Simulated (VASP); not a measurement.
# K (Im-3m) in VASP: relaxation of cell and atoms with PBEsol

Aim: the relaxation of cell and atoms of K with PBEsol.

Everything below comes from runs of VASP 6.6.1. Logs are shortened: lines on timing, memory, paths and dates and some standing lists are left out, and cuts for length are marked.

## Step 1: The cell of the first run

Symmetry: Im-3m, No. 229, cubic system. The conventional cell has a = 5.225 Å, b = 5.225 Å, c = 5.225 Å, α = 90.00°, β = 90.00°, γ = 90.00°.

## Step 2: Relaxation of cell and atoms, PBEsol

INCAR reads:

```
SYSTEM = K
PREC = Accurate
ENCUT = 600
EDIFF = 1E-7
ISMEAR = 1
SIGMA = 0.05
LREAL = .False.
LASPH = .True.
NELM = 100
ALGO = Normal
ISIF = 3
LWAVE = .False.
LCHARG = .False.
GGA = PS
IBRION = 2
NSW = 80
EDIFFG = -0.02
```

KPOINTS reads:

```
regular mesh
0
Gamma
  13 13 13
  0 0 0
```

POSCAR reads:

```
K
1.0
   -2.6125000000      2.6125000000      2.6125000000
    2.6125000000     -2.6125000000      2.6125000000
    2.6125000000      2.6125000000     -2.6125000000
K
1
Direct
    0.0000000000      0.0000000000      0.0000000000
```

Potentials or basis: VASP PAW PBE potentials, release 64 (K_sv).

The run is started by

```sh
cat potpaw_PBE.64/K_sv/POTCAR > POTCAR
mpirun -np 1 vasp_std > vasp.out
```

OUTCAR:

```text
SYSTEM = K
   PREC = Accurate
   ENCUT = 600
   EDIFF = 1E-7
   ISMEAR = 1
   LREAL = .False.
   LASPH = .True.
   NELM = 100
   ISIF = 3
   GGA = PS
   IBRION = 2
   NSW = 80
   EDIFFG = -0.02

 ion  position               nearest neighbor table
   1  0.000  0.000  0.000-

  LATTYP: Found a body centered cubic cell.
 ALAT       =     5.2250000000

  Lattice vectors:

 A1 = (  -2.6125000000,   2.6125000000,   2.6125000000)
 A2 = (   2.6125000000,  -2.6125000000,   2.6125000000)
 A3 = (   2.6125000000,   2.6125000000,  -2.6125000000)

Analysis of symmetry for initial positions (statically):
=====================================================================
 Subroutine PRICEL returns:
 Original cell was already a primitive cell.

 Routine SETGRP: Setting up the symmetry group for a
 body centered cubic supercell.

 Subroutine GETGRP returns: Found 48 space group operations
 (whereof 48 operations were pure point group operations)
 out of a pool of 48 trial point group operations.

The static configuration has the point symmetry O_h .

Analysis of symmetry for dynamics (positions and initial velocities):
=====================================================================
 Subroutine PRICEL returns:
 Original cell was already a primitive cell.

 Routine SETGRP: Setting up the symmetry group for a
 body centered cubic supercell.

 Subroutine GETGRP returns: Found 48 space group operations
 (whereof 48 operations were pure point group operations)
 out of a pool of 48 trial point group operations.

The dynamic configuration has the point symmetry O_h .

 Subroutine INISYM returns: Found 48 space group operations
 (whereof 48 operations are pure point group operations),
 and found     1 'primitive' translations

----------------------------------------------------------------------------------------

                                     Primitive cell

  volume of cell :      71.3229

  direct lattice vectors                    reciprocal lattice vectors
    -2.612500000  2.612500000  2.612500000     0.000000000  0.191387560  0.191387560
     2.612500000 -2.612500000  2.612500000     0.191387560  0.000000000  0.191387560
     2.612500000  2.612500000 -2.612500000     0.191387560  0.191387560  0.000000000

  length of vectors
     4.524982735  4.524982735  4.524982735     0.270662883  0.270662883  0.270662883
[... 75 lines left out ...]
   LSORBIT =      F    spin-orbit coupling
   LASPH  =      T    aspherical Exc in radial PAW
   ENCUT  =  600.0 eV  44.10 Ry    6.64 a.u.   9.04  9.04  9.04*2*pi/ulx,y,z
   NELM   =    100;   NELMIN=  2; NELMDL= -5     # of ELM steps
   EDIFF  = 0.1E-06   stopping-criterion for ELM
   LREAL  =      F    real-space projection
   EDIFFG = -.2E-01   stopping-criterion for IOM
   NSW    =     80    number of steps for IOM
   IBRION =      2    ionic relax: 0-MD 1-quasi-New 2-CG
   NFREE  =      1    steps in history (QN), initial steepest desc. (CG)
   ISIF   =      3    stress and relaxation
   ISYM   =      2    0-nonsym 1-usesym 2-fastsym
   POTIM  = 0.5000    time-step for ionic-motion
   TEBEG  =    0.0;   TEEND  =   0.0 temperature during run
   PSTRESS=    0.0 pullay stress
   NELECT =       9.0000    total number of electrons
   NUPDOWN=      -1.0000    fix difference up-down
   EMIN   =  10.00;   EMAX   =-10.00  energy-range for DOS
   EFERMI =   0.00;   METHOD = LEGACY
   ISMEAR =     1;   SIGMA  =   0.05  broadening in eV -4-tet -1-fermi 0-gaus
   EFERMI_NEDOS =   21; number of points for ismear=-14 and -15
   IALGO  =     38    algorithm
   IMIX   =      4    mixing-type and parameters
     AMIX     =   0.40;   BMIX     =  1.00
     AMIX_MAG =   1.60;   BMIX_MAG =  1.00
  volume/ion in A,a.u.               =      71.32       481.31
  Fermi-wavevector in a.u.,A,eV,Ry     =   0.821131  1.551714  9.173822  0.674257
  Thomas-Fermi vector in A             =   1.932236
   LORBIT       =      0    0 simple, 1 ext, 2 COOP (PROOUT), +10 PAW based schemes
   GGA     = PS    functional components
   LHFCALC =     F    Hartree Fock is set to
   AEXX    =    0.0000 exact exchange contribution
   IVDW    =     0    specifies the selected vdW correction
   LEPSILON=     F    determine dielectric tensor
   LRPA    =     F    only Hartree local field effects (RPA)
 conjugate gradient relaxation of ions
 non-spin polarized calculation
 Methfessel and Paxton  Order N= 1 SIGMA  =   0.05
  energy-cutoff  :      600.00
  volume of cell :       71.32
 maximum number of plane-waves:      2414
   NGX = 19   NGY = 19   NGZ = 19

 number of electron       9.0000000 magnetization

 Free energy of the ion-electron system (eV)
  ---------------------------------------------------
  ext. energy  EPLUGINS =         0.00000000
  ---------------------------------------------------
  free energy    TOTEN  =        -1.13278166 eV

  energy without entropy =       -1.13238524  energy(sigma->0) =       -1.13264952

 E-fermi :  -0.0681     XC(G=0):  -5.7735

 val. band max:       -0.1269466258   @ k =  -0.3077   0.3077   0.3077
 cond. band min:      -0.0656713430   @ k =  -0.3077   0.3846   0.2308
 fundamental gap:      0.0612752827
 Fermi energy:        -0.0680530028

 k-point     1 :       0.0000    0.0000    0.0000
  band No.  band energies     occupation
      1     -32.0745      2.00000
      2     -15.5823      2.00000
      3     -15.5823      2.00000
      4     -15.5823      2.00000
      5      -2.3033      2.00000
      6       4.2249      0.00000
      7       4.2249      0.00000
      8       4.2249      0.00000
[... 243 lines left out ...]
 k-point    24 :       0.2308    0.0769    0.0769
  band No.  band energies     occupation
      1     -32.0710      2.00000
      2     -15.6365      2.00000
      3     -15.5991      2.00000
      4     -15.5861      2.00000
      5      -1.0163      2.00000
      6       2.3367      0.00000
      7       2.9972      0.00000
      8       4.9363      0.00000

 [... further k-points ...]
[... 5 lines left out ...]
  --------------------------------------------------------------------------------------
  -------------------------------------------------------------------------------------
  Total       -0.0109924     -0.0109924     -0.0109924     -0.0000000     -0.0000000      0.0000000
  in kB       -0.2469306     -0.2469306     -0.2469306     -0.0000000     -0.0000000      0.0000000
  external PRESSURE =      -0.2469306 kB  Pullay stress =       0.0000000 kB

 VOLUME and BASIS-vectors are now :
 -----------------------------------------------------------------------------
  energy-cutoff  :      600.00
  volume of cell :       71.32
      direct lattice vectors                 reciprocal lattice vectors
    -2.612500000  2.612500000  2.612500000     0.000000000  0.191387560  0.191387560
     2.612500000 -2.612500000  2.612500000     0.191387560  0.000000000  0.191387560
     2.612500000  2.612500000 -2.612500000     0.191387560  0.191387560  0.000000000

 POSITION                                       TOTAL-FORCE (eV/Angst)
 -----------------------------------------------------------------------------------
      0.00000      0.00000      0.00000         0.000000      0.000000      0.000000
 -----------------------------------------------------------------------------------
    total drift:                               -0.000000     -0.000000      0.000000

  FREE ENERGIE OF THE ION-ELECTRON SYSTEM (eV)
  ---------------------------------------------------
  free  energy   TOTEN  =        -1.1327816615 eV

  energy  without entropy=       -1.1323852354  energy(sigma->0) =       -1.13264952

 reached required accuracy - stopping structural energy minimisation
```

It took 22 s on 1 thread of AMD EPYC 9R45 (Zen 5), shared host; peak memory 0.2 GiB.

Results:

* Free energy: -1.1328 eV
* Pressure after relaxing: 0.0 GPa
* Band gap on the k mesh: zero (an odd number of electrons rules out a gap without spin polarisation)

Final structure:
```
K
1.0
    -2.61250    2.61250    2.61250
     2.61250   -2.61250    2.61250
     2.61250    2.61250   -2.61250
K
1
Direct
  0.00000 0.00000 0.00000
```

Caveat: the PAW data sets were made with another functional, which shifts forces and pressure a little.

The gap in the log of VASP goes by the Fermi energy; the results here count the filled bands.